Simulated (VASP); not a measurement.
# BAs: single point with r2SCAN

The system is BAs.

```
CELL_PARAMETERS angstrom
0.00000 2.39124 2.39124
2.39124 0.00000 2.39124
2.39124 2.39124 0.00000
ATOMIC_POSITIONS crystal
B 0.00000 0.00000 0.00000
As 0.25000 0.25000 0.25000
```

```json
{
 "Program": "VASP 6.6.1",
 "Task": "single point",
 "Functional": "r2SCAN",
 "Potentials or basis": "VASP PAW PBE potentials, release 64 (B, As)",
 "Cutoff": "550 eV",
 "k mesh": "10 × 10 × 10",
 "Occupations": "gaussian, width 0.02 eV",
 "Spin": "no spin polarisation",
 "Dipole correction": "no",
 "Further INCAR settings": "ALGO = Normal; EDIFF = 1e-06; NBANDS = 11"
}
```

* Pressure: 0.4 GPa
* Band gap on the k mesh: 1.37 eV (least direct gap 3.44 eV)

Levels at points of the mesh, in eV from the valence-band top:
```
           k point  band 1  band 2  band 3  band 4  band 5  band 6  band 7  band 8  band 9
(0.00, 0.00, 0.00)  -16.13    0.00    0.00    0.00    3.44    3.44    3.44    5.11   10.36
(0.50, 0.00, 0.00)  -13.11   -9.22   -1.93   -1.93    2.95    5.05    5.05    9.57   13.62
(0.50, 0.50, 0.00)  -11.68   -9.04   -4.30   -4.30    1.62    1.70   12.13   12.13   13.85
```

It took 86 s on 1 thread of Intel Xeon 8481C, on a shared host, peak memory 0.17 GiB.

Caveat: the PAW data sets were made with another functional, which shifts forces and pressure a little. A k mesh can miss the band edges.
